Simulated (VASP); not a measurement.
# LiSi16 (a cell with a defect) in VASP: further runs

The runs below take LiSi16 (a cell with a defect) through single point, with PBE.

Program: VASP 6.6.1. These are calculated values, not measurements. Logs are shortened: lines on timing, memory, paths and dates and some standing lists are left out, and cuts for length are marked.

**1. The cell of the first run**

The cell holds a defect, 17 atoms: a = 7.679 Å, b = 7.679 Å, c = 7.679 Å, α = 60.00°, β = 60.00°, γ = 60.00°.

**2. Single point, PBE, collinear spin, zero start**

The input, INCAR:

```
SYSTEM = LiSi16
PREC = Accurate ; ENCUT = 520
EDIFF = 1E-7 ; ISMEAR = 0
SIGMA = 0.05 ; LREAL = Auto
LASPH = .TRUE. ; NELM = 150
ALGO = Normal ; ISIF = 2
LWAVE = .FALSE. ; LCHARG = .TRUE.
ISPIN = 2 ; MAGMOM = 0 0 0 0 0 0 0 0 0 0 0 0 0 0 0 0 0
LORBIT = 11 ; GGA = PE
LELF = .TRUE. ; LVHAR = .TRUE.
NBANDS = 52
```

The input, KPOINTS:

```
Automatic mesh
0
G
  2 2 2
  0 0 0
```

The input, POSCAR:

```
LiSi16
1.0
    0.0000000000      5.4300000000      5.4300000000
    5.4300000000      0.0000000000      5.4300000000
    5.4300000000      5.4300000000      0.0000000000
Si Li
16 1
Direct
   -0.0026712707     -0.0007576427      0.0048942910
    0.1141639963      0.1198126151      0.1415846225
    0.0043182320      0.0094246777      0.5092186004
    0.1304444751      0.1320406077      0.6318337937
   -0.0207279006      0.5070072744      0.0068015654
    0.1173533149      0.6249993554      0.1247925414
   -0.0026717311      0.5051011971      0.4990356354
    0.1141634438      0.6417906998      0.6196069061
    0.5013992634     -0.0151206262      0.0068530387
    0.6232074586      0.1190558932      0.1249330571
    0.5032790976     -0.0010205341      0.4987720994
    0.6364081031      0.1194303867      0.6192237569
    0.4903270718      0.4920370166     -0.0081701657
    0.6118401473      0.6169845304      0.1167782689
    0.5013987109      0.5070596685      0.4846731123
    0.6232072744      0.6251402394      0.6188487109
    0.3078137201      0.3129000921      0.8126940147
```

Potentials or basis: VASP PAW PBE potentials, release 64 (Si, Li_sv).

Started as:

```console
$ cat potpaw_PBE.64/Si/POTCAR potpaw_PBE.64/Li_sv/POTCAR > POTCAR
$ mpirun -np 1 vasp_std > vasp.out
```

OUTCAR:

```text
SYSTEM = LiSi16
   PREC = Accurate
   ENCUT = 520
   EDIFF = 1E-7
   ISMEAR = 0
   LREAL = Auto
   LASPH = .TRUE.
   NELM = 150
   ISIF = 2
   ISPIN = 2
   LORBIT = 11
   GGA = PE

 ion  position               nearest neighbor table
   1  0.997  0.999  0.005-   4 2.34  10 2.35   2 2.35   6 2.35
   2  0.114  0.120  0.142-   3 2.31  17 2.34   1 2.35   5 2.43   9 2.43
   3  0.004  0.009  0.509-   2 2.31   8 2.31  12 2.31   4 2.33
   4  0.130  0.132  0.632-   3 2.33  11 2.34   1 2.34   7 2.34
   5  0.979  0.507  0.007-  14 2.31   6 2.35  17 2.35   8 2.43   2 2.43
   6  0.117  0.625  0.125-  13 2.34   5 2.35   1 2.35   7 2.35
   7  0.997  0.505  0.499-   4 2.34  16 2.35   8 2.35   6 2.35
   8  0.114  0.642  0.620-   3 2.31  17 2.34   7 2.35   5 2.43  15 2.43
   9  0.501  0.985  0.007-  14 2.31  17 2.34  10 2.35   2 2.43  12 2.43
  10  0.623  0.119  0.125-  13 2.34  11 2.34   9 2.35   1 2.35
  11  0.503  0.999  0.499-   4 2.34  10 2.34  16 2.34  12 2.35
  12  0.636  0.119  0.619-   3 2.31  17 2.34  11 2.35   9 2.43  15 2.43
  13  0.490  0.492  0.992-  14 2.33   6 2.34  16 2.34  10 2.34
  14  0.612  0.617  0.117-   5 2.31  15 2.31   9 2.31  13 2.33
  15  0.501  0.507  0.485-  14 2.31  17 2.34  16 2.35   8 2.43  12 2.43
  16  0.623  0.625  0.619-  13 2.34  11 2.34  15 2.35   7 2.35
  17  0.308  0.313  0.813-  12 2.34   2 2.34   8 2.34   9 2.34  15 2.34   5 2.35

  LATTYP: Found a face centered cubic cell.
 ALAT       =    10.8600000000

  Lattice vectors:

 A1 = (   0.0000000000,   5.4300000000,   5.4300000000)
 A2 = (   5.4300000000,   0.0000000000,   5.4300000000)
 A3 = (   5.4300000000,   5.4300000000,   0.0000000000)

Analysis of symmetry for initial positions (statically):
=====================================================================
 Subroutine PRICEL returns:
 Original cell was already a primitive cell.

 Routine SETGRP: Setting up the symmetry group for a
 face centered cubic supercell.

 Subroutine GETGRP returns: Found  2 space group operations
 (whereof  1 operations were pure point group operations)
 out of a pool of 48 trial point group operations.

The static configuration has the point symmetry C_1 .
 The point group associated with its full space group is C_1h.

Analysis of symmetry for dynamics (positions and initial velocities):
=====================================================================
 Subroutine PRICEL returns:
 Original cell was already a primitive cell.

 Routine SETGRP: Setting up the symmetry group for a
 face centered cubic supercell.

 Subroutine GETGRP returns: Found  2 space group operations
 (whereof  1 operations were pure point group operations)
 out of a pool of 48 trial point group operations.

The dynamic configuration has the point symmetry C_1 .
[... 173 lines left out ...]
  free energy    TOTEN  =       -86.35503263 eV

  energy without entropy =      -86.34770149  energy(sigma->0) =      -86.35136706

 E-fermi :   6.6838     XC(G=0):  -9.5270

 val. band max:        6.6834610085   @ k =   0.0000   0.0000   0.0000
 cond. band min:       6.8189700758   @ k =   0.0000   0.0000   0.0000
 fundamental gap:      0.1355090673
 Fermi energy:         6.6837674909

 spin component 1

 k-point     1 :       0.0000    0.0000    0.0000
  band No.  band energies     occupation
      1     -40.2166      1.00000
      2      -5.9658      1.00000
      3      -3.7394      1.00000
      4      -3.6467      1.00000
      5      -3.6464      1.00000
      6      -3.6141      1.00000
[... 277 lines left out ...]
     44      10.2168      0.00000
     45      10.2617      0.00000
 Fermi energy:         6.6837674909

 spin component 2

 k-point     1 :       0.0000    0.0000    0.0000
  band No.  band energies     occupation
      1     -40.2166      1.00000
      2      -5.9658      1.00000
      3      -3.7394      1.00000
      4      -3.6467      1.00000
      5      -3.6464      1.00000
      6      -3.6141      1.00000
[... 277 lines left out ...]
     44      10.2168      0.00000
     45      10.2617      0.00000
 [bands above 45 left out]

------------------------ aborting loop because EDIFF is reached ----------------------------------------

  FORCE on cell =-STRESS in cart. coord.  units (eV):
  Direction    XX          YY          ZZ          XY          YZ          ZX
  --------------------------------------------------------------------------------------
  -------------------------------------------------------------------------------------
  Total        8.2721442      8.2960440      8.2960440     -0.9384878     -0.9216621     -0.9384878
  in kB       41.3903591     41.5099435     41.5099435     -4.6958015     -4.6116129     -4.6958015
  external PRESSURE =      41.4700820 kB  Pullay stress =       0.0000000 kB

 VOLUME and BASIS-vectors are now :
 -----------------------------------------------------------------------------
  energy-cutoff  :      520.00
  volume of cell :      320.21
      direct lattice vectors                 reciprocal lattice vectors
     0.000000000  5.430000000  5.430000000    -0.092081031  0.092081031  0.092081031
     5.430000000  0.000000000  5.430000000     0.092081031 -0.092081031  0.092081031
     5.430000000  5.430000000  0.000000000     0.092081031  0.092081031 -0.092081031

 POSITION                                       TOTAL-FORCE (eV/Angst)
 -----------------------------------------------------------------------------------
      5.45246      5.44207     10.84138         0.008400      0.002650     -0.004071
      1.41939      1.38872      1.27049        -0.004121      0.007406     -0.005510
      2.81623      2.78850      0.07462         0.006597     -0.006024     -0.006024
      4.14784      4.13917      1.42529         0.014880     -0.002994     -0.002994
      2.78998      5.35438      8.07050        -0.016352      0.014915      0.014915
      4.07137      1.31485      4.03097         0.011068     -0.010720     -0.010720
[... 9 lines left out ...]
      6.75486      6.74436      6.77853        -0.003506      0.000825     -0.013587
      6.11198      6.08436      3.37048         0.006121     -0.008433     -0.008433
 -----------------------------------------------------------------------------------
    total drift:                               -0.006936      0.007219      0.005102

  FREE ENERGIE OF THE ION-ELECTRON SYSTEM (eV)
  ---------------------------------------------------
  free  energy   TOTEN  =       -86.3550326312 eV

  energy  without entropy=      -86.3477014934  energy(sigma->0) =      -86.35136706

 total charge

# of ion       s       p       d       tot
------------------------------------------
    1        0.740   0.954   0.000   1.694
    2        0.746   0.953   0.000   1.698
    3        0.740   0.968   0.000   1.708
    4        0.738   0.963   0.000   1.700
    5        0.746   0.953   0.000   1.698
    6        0.741   0.954   0.000   1.694
[... 9 lines left out ...]
   16        0.740   0.955   0.000   1.695
   17        2.044   0.115   0.000   2.160
--------------------------------------------------
tot         13.917  15.416   0.000  29.334

 magnetization (x)

# of ion       s       p       d       tot
------------------------------------------
    1       -0.000  -0.000   0.000  -0.000
    2       -0.000   0.000   0.000   0.000
    3       -0.000  -0.000   0.000  -0.000
    4       -0.000  -0.000   0.000  -0.000
    5       -0.000   0.000   0.000   0.000
    6       -0.000  -0.000   0.000  -0.000
[... 9 lines left out ...]
   16       -0.000  -0.000   0.000  -0.000
   17       -0.000  -0.000   0.000  -0.000
--------------------------------------------------
tot         -0.000  -0.000   0.000  -0.000
```

Wall time 8.3 min (1 thread of Intel Xeon Platinum 8259CL at 2.50GHz (Skylake/Cascade Lake), shared host); peak memory 0.69 GiB.

Results:

| Property | Result |
| --- | --- |
| Free energy | -86.3550 eV |
| Largest force | 0.035 eV/Å |
| Net moment | 0.00 μB per cell |
| Valence electrons inside the program's atomic spheres | Si 1.69, 1.70, 1.71 (each value once); Li 2.16 |

Forces on the atoms (eV/Å):
```
Si   0.008  0.003 -0.004
Si  -0.004  0.007 -0.006
Si   0.007 -0.006 -0.006
Si   0.015 -0.003 -0.003
Si  -0.016  0.015  0.015
Si   0.011 -0.011 -0.011
Si   0.008 -0.004  0.003
Si  -0.004 -0.006  0.007
Si  -0.028  0.009  0.000
Si  -0.004 -0.014  0.001
Si   0.017  0.001  0.001
Si   0.003  0.024  0.024
Si  -0.001  0.000  0.000
Si   0.014 -0.009 -0.009
Si  -0.028  0.000  0.009
Si  -0.004  0.001 -0.014
Li   0.006 -0.008 -0.008
```

Caveat: the k points lie up to 0.50 Å⁻¹ apart; the cutoff is under 1.25 times the usual one of these potentials, so pressure, stress and relaxed cells hold a basis-set (Pulay) error; no moment was typed at the start, so none could form.

**3. Single point, PBE, collinear spin, zero start**

The input, INCAR:

```
SYSTEM = LiSi16
PREC = Accurate ; ENCUT = 520
EDIFF = 1E-6 ; ISMEAR = 0
SIGMA = 0.05 ; LREAL = Auto
LASPH = .True. ; NELM = 150
ALGO = Normal ; ISIF = 2
LWAVE = .False. ; LCHARG = .False.
ISPIN = 2 ; MAGMOM = 0 0 0 0 0 0 0 0 0 0 0 0 0 0 0 0 0
LORBIT = 11 ; GGA = PE
NBANDS = 52
```

The input, KPOINTS:

```
regular mesh
0
Gamma
  2 2 2
  0 0 0
```

The input, POSCAR:

```
LiSi16
1.0
    0.0000000000      5.4300000000      5.4300000000
    5.4300000000      0.0000000000      5.4300000000
    5.4300000000      5.4300000000      0.0000000000
Si Li
16 1
Direct
    0.0075617864     -0.0153999079      0.0065175875
    0.1251375691      0.1198320442      0.1409296501
   -0.0221511971      0.0093069982      0.5087777164
    0.1256786372      0.1194497238      0.6189200737
    0.0075518416      0.5070391344      0.0065104052
    0.1550398711      0.6169028545      0.1163737569
    0.0075618785      0.5070471455      0.4840707182
    0.1251373849      0.6414589319      0.6193031308
    0.4991376611     -0.0008023020      0.0043927256
    0.6334012891      0.1188950276      0.1245526703
    0.4996227440     -0.0010695212      0.4983995396
    0.6064401473      0.1319152855      0.6313847145
    0.5263963168      0.4919335175     -0.0085972376
    0.6333839779      0.6249541436      0.1244237569
    0.4991376611      0.5049231123      0.4986673112
    0.6334012891      0.6250836096      0.6183642726
    0.0611455801      0.3148667587      0.8143378453
```

Potentials or basis: VASP PAW PBE potentials, release 64 (Si, Li_sv).

Started as:

```console
$ cat potpaw_PBE.64/Si/POTCAR potpaw_PBE.64/Li_sv/POTCAR > POTCAR
$ mpirun -np 1 vasp_std > vasp.out
```

OUTCAR:

```text
SYSTEM = LiSi16
   PREC = Accurate
   ENCUT = 520
   EDIFF = 1E-6
   ISMEAR = 0
   LREAL = Auto
   LASPH = .True.
   NELM = 150
   ISIF = 2
   ISPIN = 2
   LORBIT = 11
   GGA = PE

 ion  position               nearest neighbor table
   1  0.008  0.985  0.007-   6 2.31  17 2.34  10 2.35   2 2.43   4 2.43
   2  0.125  0.120  0.141-   3 2.31   9 2.35  17 2.35   5 2.43   1 2.43
   3  0.978  0.009  0.509-   8 2.31   2 2.31   4 2.31  12 2.33
   4  0.126  0.119  0.619-   3 2.31  11 2.35  17 2.35   7 2.43   1 2.43
   5  0.008  0.507  0.007-   6 2.31  17 2.34  14 2.35   2 2.43   8 2.43
   6  0.155  0.617  0.116-   5 2.31   7 2.31   1 2.31  13 2.33
   7  0.008  0.507  0.484-   6 2.31  17 2.34  16 2.35   8 2.43   4 2.43
   8  0.125  0.641  0.619-   3 2.31  15 2.35  17 2.35   5 2.43   7 2.43
   9  0.499  0.999  0.004-  12 2.34   2 2.35  10 2.35  14 2.35
  10  0.633  0.119  0.125-  13 2.34  11 2.34   9 2.35   1 2.35
  11  0.500  0.999  0.498-  12 2.34  16 2.34  10 2.34   4 2.35
  12  0.606  0.132  0.631-   3 2.33  11 2.34  15 2.34   9 2.34
  13  0.526  0.492  0.991-   6 2.33  14 2.34  16 2.34  10 2.34
  14  0.633  0.625  0.124-  13 2.34  15 2.35   9 2.35   5 2.35
  15  0.499  0.505  0.499-  12 2.34   8 2.35  16 2.35  14 2.35
  16  0.633  0.625  0.618-  13 2.34  11 2.34  15 2.35   7 2.35
  17  0.061  0.315  0.814-   1 2.34   7 2.34   5 2.34   4 2.35   2 2.35   8 2.35

  LATTYP: Found a face centered cubic cell.
 ALAT       =    10.8600000000

  Lattice vectors:

 A1 = (   0.0000000000,   5.4300000000,   5.4300000000)
 A2 = (   5.4300000000,   0.0000000000,   5.4300000000)
 A3 = (   5.4300000000,   5.4300000000,   0.0000000000)

Analysis of symmetry for initial positions (statically):
=====================================================================
 Subroutine PRICEL returns:
 Original cell was already a primitive cell.

 Routine SETGRP: Setting up the symmetry group for a
 face centered cubic supercell.

 Subroutine GETGRP returns: Found  2 space group operations
 (whereof  1 operations were pure point group operations)
 out of a pool of 48 trial point group operations.

[... 490 lines left out ...]

 spin component 2

 k-point     1 :       0.0000    0.0000    0.0000
  band No.  band energies     occupation
      1     -40.2172      1.00000
      2      -5.9659      1.00000
      3      -3.7394      1.00000
      4      -3.6468      1.00000
      5      -3.6466      1.00000
      6      -3.6143      1.00000
[... 277 lines left out ...]
     44      10.2172      0.00000
     45      10.2615      0.00000
 [bands above 45 left out]

------------------------ aborting loop because EDIFF is reached ----------------------------------------

  FORCE on cell =-STRESS in cart. coord.  units (eV):
  Direction    XX          YY          ZZ          XY          YZ          ZX
  --------------------------------------------------------------------------------------
  -------------------------------------------------------------------------------------
  Total        8.2741112      8.3022085      8.3022085      0.9384711     -0.9202695      0.9384711
  in kB       41.4002010     41.5407884     41.5407884      4.6957180     -4.6046448      4.6957180
  external PRESSURE =      41.4939259 kB  Pullay stress =       0.0000000 kB

 VOLUME and BASIS-vectors are now :
 -----------------------------------------------------------------------------
  energy-cutoff  :      520.00
  volume of cell :      320.21
      direct lattice vectors                 reciprocal lattice vectors
     0.000000000  5.430000000  5.430000000    -0.092081031  0.092081031  0.092081031
     5.430000000  0.000000000  5.430000000     0.092081031 -0.092081031  0.092081031
     5.430000000  5.430000000  0.000000000     0.092081031  0.092081031 -0.092081031

 POSITION                                       TOTAL-FORCE (eV/Angst)
 -----------------------------------------------------------------------------------
      5.38177      0.07645      5.38744        -0.031506      0.004637     -0.008870
      1.41594      1.44475      1.33019        -0.006809      0.006100     -0.004612
      2.81320      8.07238      5.36026         0.003129      0.007107      0.007107
      4.00935      4.04317      1.33105         0.001157     -0.020147     -0.020147
      2.78857      0.07636      2.79423        -0.019633     -0.011798     -0.011798
      3.98169      1.47378      4.19165         0.011273      0.012318      0.012318
[... 9 lines left out ...]
      6.75192      6.79709      6.83357        -0.006279      0.014494      0.001626
      6.13158      4.75387      2.04175         0.046082     -0.028970     -0.028970
 -----------------------------------------------------------------------------------
    total drift:                                0.000202      0.000285     -0.003853

  FREE ENERGIE OF THE ION-ELECTRON SYSTEM (eV)
  ---------------------------------------------------
  free  energy   TOTEN  =       -86.3559738914 eV

  energy  without entropy=      -86.3486392212  energy(sigma->0) =      -86.35230656

 total charge

# of ion       s       p       d       tot
------------------------------------------
    1        0.746   0.952   0.000   1.698
    2        0.745   0.952   0.000   1.698
    3        0.740   0.967   0.000   1.708
    4        0.746   0.951   0.000   1.697
    5        0.746   0.953   0.000   1.699
    6        0.740   0.968   0.000   1.709
[... 9 lines left out ...]
   16        0.740   0.954   0.000   1.695
   17        2.044   0.115   0.000   2.160
--------------------------------------------------
tot         13.917  15.417   0.000  29.334

 magnetization (x)

# of ion       s       p       d       tot
------------------------------------------
    1        0.000   0.000   0.000   0.000
    2        0.000   0.000   0.000   0.000
    3        0.000   0.000   0.000   0.000
    4        0.000   0.000   0.000   0.000
    5        0.000   0.000   0.000   0.000
    6        0.000   0.000   0.000   0.000
[... 9 lines left out ...]
   16       -0.000  -0.000   0.000  -0.000
   17        0.000   0.000   0.000   0.000
--------------------------------------------------
tot          0.000   0.000   0.000   0.000
```

stdout:

```text
POSCAR found type information on POSCAR SiLi
 POSCAR found :  2 types and      17 ions
 scaLAPACK will be used
 LDA part: xc-table for (Slater+PW92), standard interpolation
 POSCAR, INCAR and KPOINTS ok, starting setup
 FFT: planning ... GRIDC
 FFT: planning ... GRID_SOFT
 FFT: planning ... GRID
 WAVECAR not read
 entering main loop
```

Run time: 6.8 min. Hardware: 1 thread of Intel Xeon Platinum 8259CL at 2.50GHz (Skylake/Cascade Lake), shared host; peak memory 0.68 GiB.

Results:

| Property | Result |
| --- | --- |
| Free energy | -86.3560 eV |
| Largest force | 0.062 eV/Å |
| Net moment | 0.00 μB per cell |
| Valence electrons inside the program's atomic spheres | Si 1.70, 1.71, 1.69 (each value once); Li 2.16 |

Forces in eV/Å, atoms in the order of the input:
```
Si  -0.032  0.005 -0.009
Si  -0.007  0.006 -0.005
Si   0.003  0.007  0.007
Si   0.001 -0.020 -0.020
Si  -0.020 -0.012 -0.012
Si   0.011  0.012  0.012
Si  -0.032 -0.009  0.005
Si  -0.007 -0.005  0.006
Si   0.005  0.005  0.000
Si  -0.006  0.002  0.014
Si   0.016  0.001  0.001
Si   0.012  0.005  0.005
Si  -0.002  0.003  0.003
Si   0.011  0.013  0.013
Si   0.005  0.000  0.005
Si  -0.006  0.014  0.002
Li   0.046 -0.029 -0.029
```

Caveat: the k points lie up to 0.50 Å⁻¹ apart; the cutoff is under 1.25 times the usual one of these potentials, so pressure, stress and relaxed cells hold a basis-set (Pulay) error; no moment was typed at the start, so none could form.
